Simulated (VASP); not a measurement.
Crystal: Sn2GeO3.

```
Sn Ge O
1.0
     5.56759    0.00000    0.00000
    -2.78379    4.82167    0.00000
     0.00000    0.00000    3.69625
Sn Ge O
2 1 3
Direct
  0.66667 0.33333 0.00000
  0.33333 0.66667 0.00000
  0.00000 0.00000 0.00000
  0.00000 0.50000 0.50000
  0.50000 0.50000 0.50000
  0.50000 0.00000 0.50000
```

The cell was generated, and may not be a known phase.

* Program: VASP 6.6.1
* Task: relaxation of cell and atoms
* Functional: PBE
* Potentials or basis: VASP PAW PBE potentials, release 64 (Sn_d, Ge_d, O)
* Cutoff: 600 eV
* k mesh: 3 × 3 × 3
* Occupations: gaussian, width 0.15 eV
* Spin: no spin polarisation

At the start: pressure -6.7 GPa; volume 16.54 Å³/atom.

Problem. Where does the relaxation end?

Solution. Over 7 steps the energy falls by 260.4 meV/atom and the volume is 15.98 Å³/atom (-3.4 %); space group P6/mmm (No. 191, to 0.1 Å) before and after.

The path:
| step | energy change (eV) | largest force (eV/Å) | pressure (GPa) | volume (Å³) |
| --- | --- | --- | --- | --- |
| 1 | 0.0000 | 0.0000 | -6.71 | 99.23 |
| 2 | -1.4235 | 0.0000 | 6.32 | 88.71 |
| 3 | -1.4357 | 0.0000 | 4.94 | 89.40 |
| 4 | -1.5541 | 0.0000 | 0.56 | 94.57 |
| 5 | -1.5600 | 0.0000 | -0.60 | 96.36 |
| 6 | -1.5601 | 0.0000 | -0.49 | 96.17 |
| 7 | -1.5622 | 0.0000 | 0.14 | 95.87 |

Final structure:
```xyz
6
Lattice="5.9140 0.0000 0.0000 -2.9570 5.1217 0.0000 0.0000 0.0000 3.1653" Properties=species:S:1:pos:R:3 pbc="T T T"
Sn    2.9570    1.7072    0.0000
Sn    0.0000    3.4145    3.1653
Ge    0.0000    0.0000    3.1653
O    -1.4785    2.5608    1.5826
O     1.4785    2.5608    1.5826
O     0.0000    5.1217    1.5826
```

Caveat: the k points lie up to 0.66 Å⁻¹ apart in the final cell, too coarse for converged energies and pressures of a metal.

The PBE cell relaxation behind this (6 atoms in its input) needed 3.9 min on one MPI rank of Intel Xeon 8481C. Launch command: `mpirun -np 1 vasp_std > vasp.out`. The host was shared with other jobs, which can slow a run.
